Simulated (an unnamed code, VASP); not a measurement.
# One calculation of Nb2Si, two programs

The input INCAR:

```
PREC = Accurate
ENCUT = 520
EDIFF = 1E-7
ISMEAR = -1
SIGMA = 0.05
LREAL = False
LASPH = True
NELM = 60
ALGO = Normal
ISIF = 2
LWAVE = False
LCHARG = False
NBANDS = 22
```

The input KPOINTS:

```
regular mesh
0
Gamma
  9 9 1
```

POSCAR

```
Nb2Si
1.0
    3.4801800000      0.0000000000      0.0000000000
   -1.7400900000      3.0139300000      0.0000000000
    0.0000000000      0.0000000000     29.1601700000
Nb Si
2 1
Direct
    0.3333300000      0.6666700000      0.2446500000
    0.6666700000      0.3333300000      0.3383400000
    0.0000000000      0.0000000000      0.2914900000
```

File input.yaml:

```yaml
crystal:
  lattice:
    - [3.48018, 0.0, 0.0]
    - [-1.74009, 3.01393, 0.0]
    - [0.0, 0.0, 29.16017]
  atoms:
    - { symbol: Nb, position: [0.33333, 0.66667, 0.24465] }
    - { symbol: Nb, position: [0.66667, 0.33333, 0.33834] }
    - { symbol: Si, position: [0.0, 0.0, 0.29149] }
kpoints:
  mp_grid: { grid: [9, 9, 1] }
scf:
  occupations: { method: fermi_dirac, width: 0.05 }
hamiltonian:
  xc: lda
  pseudopotentials: { kind: all_electron, lapw: { basis_error: 0.002 } }
output:
  forces: true
  stress: true
  eigenvalues: true
```

Alike in both runs: task single point; functional LDA; k mesh 9 × 9 × 1; occupations fermi-dirac, width 0.05 eV; no spin polarisation.

|  | VASP | unnamed code |
| --- | --- | --- |
| version | VASP 6.6.1 | unnamed code |
| potentials or method | VASP PAW LDA potentials, release 64 (Nb_sv, Si), cutoff 520 eV | all-electron LAPW, scalar-relativistic |

VASP gave:

- gap on the k mesh at the Fermi level (eV): none
- rms of the force components (eV/Å): 0.277

**Question.** Estimate the unnamed code's values.

**Answer.** gap on the k mesh at the Fermi level (eV): none; rms of the force components (eV/Å): 0.284.

LDA's correlation is that of Perdew and Zunger in VASP and of Perdew and Wang (1992) in the unnamed code. Atom by atom the forces differ by 0.007 eV/Å (rms over components). A gap of «none» marks a metal or a gap that the smearing closes. The unnamed code ran all-electron here, and VASP with PAW potentials.

Time and hardware:

|  | VASP | unnamed code |
| --- | --- | --- |
| wall time | not given | 30 s |
| run on | 1 core | 4 threads |
| processor | Intel Xeon 8259CL | Intel Xeon at 2.5 GHz (Skylake/Cascade Lake) |
| launch command | `mpirun -np 1 vasp_std > vasp.out` | `dft run input.yaml --threads 4 --pin off --max-ram 14336MiB --backend cpu --events-out ev --progress --plain --runs-dir out` |

Each time is that of a single run on a shared host, so it is rough. A run may also have computed things that aren't shown. The unnamed code was a development build.
